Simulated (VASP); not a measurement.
Wanted: the native input for a VASP 6.6.1 run.

```yaml
Task: single point
Functional: PBE
Potentials_or_basis: VASP PAW PBE potentials, release 64 (Mg, Nb_sv, O)
Cutoff: 600 eV
k_mesh: 4 × 4 × 2
Occupations: gaussian, width 0.15 eV
Spin: no spin polarisation
Dipole_correction: no
Further_INCAR_settings: ALGO = Normal; EDIFF = 1e-06; NBANDS = 35
```

The structure of MgNb2O4 lies in POSCAR:

```
MgNb2O4
1.0
    3.4558632886      0.0000000000      0.0000000000
   -1.7279316443      2.9928653999      0.0000000000
    0.0000000000      0.0000000000      8.2489864967
Mg Nb O
1 2 4
Direct
    0.0000000000      0.0000000000      0.7228705445
    0.6666666667      0.3333333333      0.3478788424
    0.3333333333      0.6666666667      0.0349671085
    0.3333333333      0.6666666667      0.7800036008
    0.3333333333      0.6666666667      0.3018464734
    0.0000000000      0.0000000000      0.4815678495
    0.0000000000      0.0000000000      0.9988656409
```

The cell was generated, and may not be a known phase.

These files were run (other wordings do the same):

INCAR

```
SYSTEM = MgNb2O4
  ALGO = Normal
  EDIFF = 1E-6
  ENCUT = 600
  GGA = PE
  GGA_COMPAT = .False.
  ISIF = 2
  ISMEAR = 0
  LASPH = .True.
  LCHARG = .False.
  LREAL = .False.
  LWAVE = .False.
  NBANDS = 35
  NELM = 120
  PREC = Accurate
  SIGMA = 0.15
```

KPOINTS

```
k-points
0
Gamma
  4 4 2
  0 0 0
```

Potentials or basis: VASP PAW PBE potentials, release 64 (Mg, Nb_sv, O).

The run is started by

```bash
$ cat potpaw_PBE.64/Mg/POTCAR potpaw_PBE.64/Nb_sv/POTCAR potpaw_PBE.64/O/POTCAR > POTCAR
$ mpirun -np 1 vasp_std > vasp.out
```

Results of the run:

| Property | Result |
| --- | --- |
| Pressure | -0.3 GPa |
| Largest force | 0.031 eV/Å |
| Band gap on the k mesh | zero (bands 26 and 27 overlap by 0.36 eV) |

Caveat: the k points lie up to 0.52 Å⁻¹ apart.

It took 44 s on 1 thread of Intel Xeon 8481C (shared host), peak memory 0.23 GiB.
